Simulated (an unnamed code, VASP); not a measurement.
# One calculation of Hf3Ta, two programs

```
CELL_PARAMETERS angstrom
3.11737 0.00000 0.00000
-1.55869 2.69972 0.00000
0.00000 0.00000 23.42440
ATOMIC_POSITIONS crystal
Ta 0.83333 0.16667 0.34580
Hf 0.16667 0.83333 0.44478
Hf 0.83333 0.16667 0.55522
Hf 0.16667 0.83333 0.65420
```

Alike in both runs: task single point; functional LDA; k mesh 15 × 15 × 1; occupations fermi-dirac, width 0.1 eV; no spin polarisation.

|  | VASP | unnamed code |
| --- | --- | --- |
| version | VASP 6.6.1 | unnamed code |
| potentials or method | VASP PAW LDA potentials, release 64 (Ta_pv, Hf_pv), cutoff 520 eV | all-electron LAPW, scalar-relativistic |

The unnamed code gave:

- rms of the force components (eV/Å): 0.216

Q: Estimate VASP's values.

A: rms of the force components (eV/Å): 0.213.

LDA's correlation is that of Perdew and Zunger in VASP and of Perdew and Wang (1992) in the unnamed code. Atom by atom the forces differ by 0.007 eV/Å (rms over components). The unnamed code ran all-electron here, and VASP with PAW potentials.

Neither program's run includes spin-orbit coupling.

Cost of the runs:

- unnamed code: 159 s of wall time on 1 thread of an Intel Xeon Platinum 8488C (Sapphire Rapids), started by `dft run input.yaml --threads 1 --pin off --max-ram 3584MiB --backend cpu --events-out ev --progress --plain --runs-dir out`.

Each run was timed once on a shared host, so it is rough. A run may also have computed things that aren't shown. The unnamed code was a development build.
